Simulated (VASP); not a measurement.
The system is SiB4Mo.

```xyz
6
Lattice="0.0000 3.2188 3.2188 3.2188 0.0000 3.2188 3.2188 3.2188 0.0000" Properties=species:S:1:pos:R:3 pbc="T T T"
Si    0.0000    0.0000    0.0000
B     2.4142    4.0234    2.4142
B     2.4142    2.4142    4.0234
B     4.0234    4.0234    4.0234
B     4.0234    2.4142    2.4142
Mo    1.6094    1.6094    1.6094
```

The cell was generated, and may not be a known phase.

```yaml
Program: VASP 6.6.1
Task: relaxation of cell and atoms
Functional: PBE
Potentials_or_basis: VASP PAW PBE potentials, release 64 (Si, B, Mo_sv)
Cutoff: 500 eV
k_mesh: 6 × 6 × 6
Occupations: gaussian, width 0.1 eV
Spin: no spin polarisation
```

At the start: pressure -39.1 GPa; volume 11.12 Å³/atom.

Q: Where does the relaxation end?

A: Over 17 steps the energy falls by 443.7 meV/atom and the volume is 8.57 Å³/atom (-22.9 %); space group F-43m (No. 216, to 0.1 Å) before and after.

The path:
```
step  energy change (eV)  largest force (eV/Å)  pressure (GPa)  volume (Å³)
   1              0.0000                0.1875          -39.08        66.70
   2             -1.6335                0.0539           49.04        43.80
   3             -2.5428                0.1866           -0.74        50.65
   4             -2.5428                0.1836            0.75        50.36
   5             -2.5491                0.1910            0.85        50.36
   6             -2.5707                0.2429            1.27        50.35
   7             -2.6269                0.2455            3.21        50.33
   8             -2.4865                1.2872           12.46        50.29
   9             -2.6393                0.1399            4.23        50.32
  10             -2.6430                0.0494            5.61        50.31
  11             -2.6434                0.0099            5.20        50.32
  12             -2.6468                0.0167            4.87        50.43
  13             -2.6533                0.1063            3.92        50.76
  14             -2.6478                0.3320            2.32        51.42
  15             -2.6543                0.1648            3.43        50.94
  16             -2.6576                0.1249            2.68        51.06
  17             -2.6625                0.0122            0.49        51.41
```

Final structure:
```
Si B Mo
1.0
     0.00000    2.95123    2.95123
     2.95123    0.00000    2.95123
     2.95123    2.95123    0.00000
Si B Mo
1 4 1
Direct
  0.00000 0.00000 0.00000
  0.61199 0.16404 0.61199
  0.61199 0.61199 0.16404
  0.61199 0.61199 0.61199
  0.16404 0.61199 0.61199
  0.25000 0.25000 0.25000
```

Caveat: the volume moved by over 15 % at a fixed basis, so the end points are rough.

Run time: the PBE cell relaxation behind this (6 atoms in its input) took 5.9 min of wall time on one MPI rank of Intel Xeon 8481C. Launch command: `mpirun -np 1 vasp_std > vasp.out`. The host was shared with other jobs.
